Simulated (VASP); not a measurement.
**Ho3O: single point with PBE**

Crystal: Ho3O.

```
Ho O
1.0
     4.54784    0.00000    0.00000
     0.00000    4.54784    0.00000
     0.00000    0.00000    4.54784
Ho O
3 1
Direct
  0.50000 0.00000 0.00000
  0.00000 0.50000 0.00000
  0.00000 0.00000 0.50000
  0.50000 0.50000 0.50000
```

The cell was generated, and may not be a known phase.

```json
{
  "Program": "VASP 6.6.1",
  "Task": "single point",
  "Functional": "PBE",
  "Potentials or basis": "VASP PAW PBE potentials, release 64 (Ho, O)",
  "Cutoff": "800 eV",
  "k mesh": "10 × 10 × 10",
  "Occupations": "gaussian, width 0.1 eV",
  "Spin": "no spin polarisation",
  "Dipole correction": "no",
  "Second try": "not_converged",
  "Further INCAR settings": "ALGO = All; EDIFF = 1e-06; NBANDS = 42"
}
```

| Item | Value |
| --- | --- |
| Pressure | -2.9 GPa |
| Band gap on the k mesh | zero (an odd number of electrons rules out a gap without spin polarisation) |

Levels at points of the mesh, in eV from the Fermi level:
| k point | band 33 | band 34 | band 35 | band 36 | band 37 | band 38 |
| --- | --- | --- | --- | --- | --- | --- |
| (0.00, 0.00, 0.00) | -0.02 | -0.02 | -0.01 | 0.00 | 0.00 | 0.02 |
| (0.50, 0.00, 0.00) | -0.04 | -0.04 | -0.04 | -0.01 | -0.01 | -0.01 |
| (0.50, 0.50, 0.00) | -0.01 | 0.01 | 0.01 | 0.05 | 0.06 | 0.20 |
| (0.50, 0.50, 0.50) | 0.00 | 0.00 | 0.03 | 0.03 | 0.06 | 0.06 |

Wall time 11 min on 4 MPI ranks on Intel(R) Xeon(R) Platinum 8259CL CPU @ 2.50GHz (Skylake/Cascade Lake), on a shared host, peak memory 0.88 GiB a rank.

Caveat: spin-orbit coupling is left out, which moves the levels of the heavy elements; the run has no spin polarisation; semilocal functionals describe open f shells poorly, which spoils levels, moments and volumes. With open d or f shells a metallic result of PBE can be an artefact of self-interaction; +U or a hybrid may open a gap.
